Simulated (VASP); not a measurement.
# Ca (Pm-3m) in VASP: single point with PBEsol

Aim: the single point of Ca with PBEsol.

All numbers are computed with VASP 6.6.1; they aren't measurements. Logs are shortened: lines on timing, memory, paths and dates and some standing lists are left out, and cuts for length are marked.

**1. The cell of the first run**

It takes space group Pm-3m (No. 221, cubic). Conventional cell: a = 4.621 Å, b = 4.621 Å, c = 4.621 Å, α = 90.00°, β = 90.00°, γ = 90.00°.

This isn't the form of Ca at room conditions, which is fcc.

**2. Single point, PBEsol**

Input file INCAR:

```
SYSTEM = Ca
  PREC = Accurate
  ENCUT = 500
  EDIFF = 1E-6
  ISMEAR = 1
  SIGMA = 0.1
  LREAL = .FALSE.
  LASPH = .TRUE.
  NELM = 120
  ALGO = Normal
  ISIF = 2
  LWAVE = .FALSE.
  LCHARG = .FALSE.
  GGA = PS
  NBANDS = 11
  GGA_COMPAT = .FALSE.
```

Input file KPOINTS:

```
regular mesh
0
G
  4 4 4
  0 0 0
```

Input file POSCAR:

```
Ca
1.0
    4.6211900000      0.0000000000      0.0000000000
    0.0000000000      4.6211900000      0.0000000000
    0.0000000000      0.0000000000      4.6211900000
Ca
1
Direct
    0.5000000000      0.5000000000      0.5000000000
```

Potentials or basis: VASP PAW PBE potentials, release 64 (Ca_sv).

Command:

```
$ cat potpaw_PBE.64/Ca_sv/POTCAR > POTCAR
$ mpirun -np 1 vasp_std > vasp.out
```

OUTCAR:

```text
SYSTEM = Ca
   PREC = Accurate
   ENCUT = 500
   EDIFF = 1E-6
   ISMEAR = 1
   LREAL = .FALSE.
   LASPH = .TRUE.
   NELM = 120
   ISIF = 2
   GGA = PS

 ion  position               nearest neighbor table
   1  0.500  0.500  0.500-

  LATTYP: Found a simple cubic cell.
 ALAT       =     4.6211900000

  Lattice vectors:

 A1 = (   4.6211900000,   0.0000000000,   0.0000000000)
 A2 = (   0.0000000000,   4.6211900000,   0.0000000000)
 A3 = (   0.0000000000,   0.0000000000,   4.6211900000)

Analysis of symmetry for initial positions (statically):
=====================================================================
 Subroutine PRICEL returns:
 Original cell was already a primitive cell.

 Routine SETGRP: Setting up the symmetry group for a
 simple cubic supercell.

 Subroutine GETGRP returns: Found 48 space group operations
 (whereof 48 operations were pure point group operations)
 out of a pool of 48 trial point group operations.

The static configuration has the point symmetry O_h .

Analysis of symmetry for dynamics (positions and initial velocities):
=====================================================================
 Subroutine PRICEL returns:
 Original cell was already a primitive cell.

 Routine SETGRP: Setting up the symmetry group for a
 simple cubic supercell.

 Subroutine GETGRP returns: Found 48 space group operations
 (whereof 48 operations were pure point group operations)
 out of a pool of 48 trial point group operations.

The dynamic configuration has the point symmetry O_h .

 Subroutine INISYM returns: Found 48 space group operations
 (whereof 48 operations are pure point group operations),
 and found     1 'primitive' translations

----------------------------------------------------------------------------------------

                                     Primitive cell

  volume of cell :      98.6873

  direct lattice vectors                    reciprocal lattice vectors
     4.621190000  0.000000000  0.000000000     0.216394478  0.000000000  0.000000000
     0.000000000  4.621190000  0.000000000     0.000000000  0.216394478  0.000000000
     0.000000000  0.000000000  4.621190000     0.000000000  0.000000000  0.216394478

  length of vectors
     4.621190000  4.621190000  4.621190000     0.216394478  0.216394478  0.216394478

  position of ions in fractional coordinates (direct lattice)
     0.500000000  0.500000000  0.500000000

  ion indices of the primitive-cell ions
[... 64 lines left out ...]
   NFREE  =      0    steps in history (QN), initial steepest desc. (CG)
   ISIF   =      2    stress and relaxation
   ISYM   =      2    0-nonsym 1-usesym 2-fastsym
   POTIM  = 0.5000    time-step for ionic-motion
   TEBEG  =    0.0;   TEEND  =   0.0 temperature during run
   PSTRESS=    0.0 pullay stress
   NELECT =      10.0000    total number of electrons
   NUPDOWN=      -1.0000    fix difference up-down
   EMIN   =  10.00;   EMAX   =-10.00  energy-range for DOS
   EFERMI =   0.00;   METHOD = LEGACY
   ISMEAR =     1;   SIGMA  =   0.10  broadening in eV -4-tet -1-fermi 0-gaus
   EFERMI_NEDOS =   21; number of points for ismear=-14 and -15
   IALGO  =     38    algorithm
   IMIX   =      4    mixing-type and parameters
     AMIX     =   0.40;   BMIX     =  1.00
     AMIX_MAG =   1.60;   BMIX_MAG =  1.00
  volume/ion in A,a.u.               =      98.69       665.98
  Fermi-wavevector in a.u.,A,eV,Ry     =   0.763228  1.442292  7.925626  0.582517
  Thomas-Fermi vector in A             =   1.862864
   LORBIT       =      0    0 simple, 1 ext, 2 COOP (PROOUT), +10 PAW based schemes
   GGA     = PS    functional components
   LHFCALC =     F    Hartree Fock is set to
   AEXX    =    0.0000 exact exchange contribution
   IVDW    =     0    specifies the selected vdW correction
   LEPSILON=     F    determine dielectric tensor
   LRPA    =     F    only Hartree local field effects (RPA)
 non-spin polarized calculation
 Methfessel and Paxton  Order N= 1 SIGMA  =   0.10
  energy-cutoff  :      500.00
  volume of cell :       98.69
 maximum number of plane-waves:      2522
 NGX is ok and might be reduce to    36
   NGX = 17   NGY = 17   NGZ = 17

 number of electron      10.0000002 magnetization

 Free energy of the ion-electron system (eV)
  ---------------------------------------------------
  ext. energy  EPLUGINS =         0.00000000
  ---------------------------------------------------
  free energy    TOTEN  =        -0.96539456 eV

  energy without entropy =       -0.96047807  energy(sigma->0) =       -0.96375573

 E-fermi :  -0.6112     XC(G=0):  -5.5035

 val. band max:       -0.6191714878   @ k =   0.5000   0.2500   0.0000
 cond. band min:      -0.5524664045   @ k =   0.5000   0.5000   0.0000
 fundamental gap:      0.0667050833
 Fermi energy:        -0.6112437014

 k-point     1 :       0.0000    0.0000    0.0000
  band No.  band energies     occupation
      1     -44.1585      2.00000
      2     -25.1533      2.00000
      3     -25.1533      2.00000
      4     -25.1533      2.00000
      5      -3.1632      2.00000
      6       0.0906     -0.00000
      7       0.0906     -0.00000
      8       1.3234     -0.00000
      9       1.3234     -0.00000
     10       1.3234     -0.00000
     11       3.9332      0.00000
[... 113 lines left out ...]
 k-point    10 :       0.5000    0.5000    0.5000
  band No.  band energies     occupation
      1     -44.1576      2.00000
      2     -25.1609      2.00000
      3     -25.1609      2.00000
      4     -25.1609      2.00000
      5       0.1625     -0.00000
      6       0.1625     -0.00000
      7       0.1625     -0.00000
      8       1.5771      0.00000
      9       1.5771      0.00000
     10       1.6613      0.00000
     11       1.6613      0.00000

------------------------ aborting loop because EDIFF is reached ----------------------------------------

  FORCE on cell =-STRESS in cart. coord.  units (eV):
  Direction    XX          YY          ZZ          XY          YZ          ZX
  --------------------------------------------------------------------------------------
  -------------------------------------------------------------------------------------
  Total       -1.3163613     -1.3163613     -1.3163613      0.0000000      0.0000000     -0.0000000
  in kB      -21.3709689    -21.3709689    -21.3709689      0.0000000      0.0000000     -0.0000000
  external PRESSURE =     -21.3709689 kB  Pullay stress =       0.0000000 kB

 VOLUME and BASIS-vectors are now :
 -----------------------------------------------------------------------------
  energy-cutoff  :      500.00
  volume of cell :       98.69
      direct lattice vectors                 reciprocal lattice vectors
     4.621190000  0.000000000  0.000000000     0.216394478  0.000000000  0.000000000
     0.000000000  4.621190000  0.000000000     0.000000000  0.216394478  0.000000000
     0.000000000  0.000000000  4.621190000     0.000000000  0.000000000  0.216394478

 POSITION                                       TOTAL-FORCE (eV/Angst)
 -----------------------------------------------------------------------------------
      2.31060      2.31060      2.31060         0.000000      0.000000      0.000000
 -----------------------------------------------------------------------------------
    total drift:                                0.000000      0.000000      0.000000

  FREE ENERGIE OF THE ION-ELECTRON SYSTEM (eV)
  ---------------------------------------------------
  free  energy   TOTEN  =        -0.9653945603 eV

  energy  without entropy=       -0.9604780714  energy(sigma->0) =       -0.96375573
```

stdout:

```text
POSCAR found type information on POSCAR Ca
 POSCAR found :  1 types and       1 ions
 scaLAPACK will be used
 -----------------------------------------------------------------------------
|                                                                             |
|                                                                             |
|     You enforced a specific xc type in the INCAR file but a different       |
|     I HOPE YOU KNOW WHAT YOU ARE DOING!                                     |
|                                                                             |
 -----------------------------------------------------------------------------

 LDA part: xc-table for (Slater+PW92), standard interpolation
 POSCAR, INCAR and KPOINTS ok, starting setup
 FFT: planning ... GRIDC
 FFT: planning ... GRID_SOFT
 FFT: planning ... GRID
 WAVECAR not read
 entering main loop
```

Run time: 18 s. Hardware: 1 thread of AMD EPYC 7R43 (Zen 3), shared host; peak memory 0.16 GiB.

Results:

```
Free energy            : -0.9654 eV
Pressure               : -2.1 GPa
Band gap on the k mesh : zero (bands 5 and 6 overlap by 1.02 eV)
```

Caveat: the PAW data sets were made with another functional, which shifts forces and pressure a little.

The gap in the log of VASP goes by the Fermi energy; the results here count the filled bands.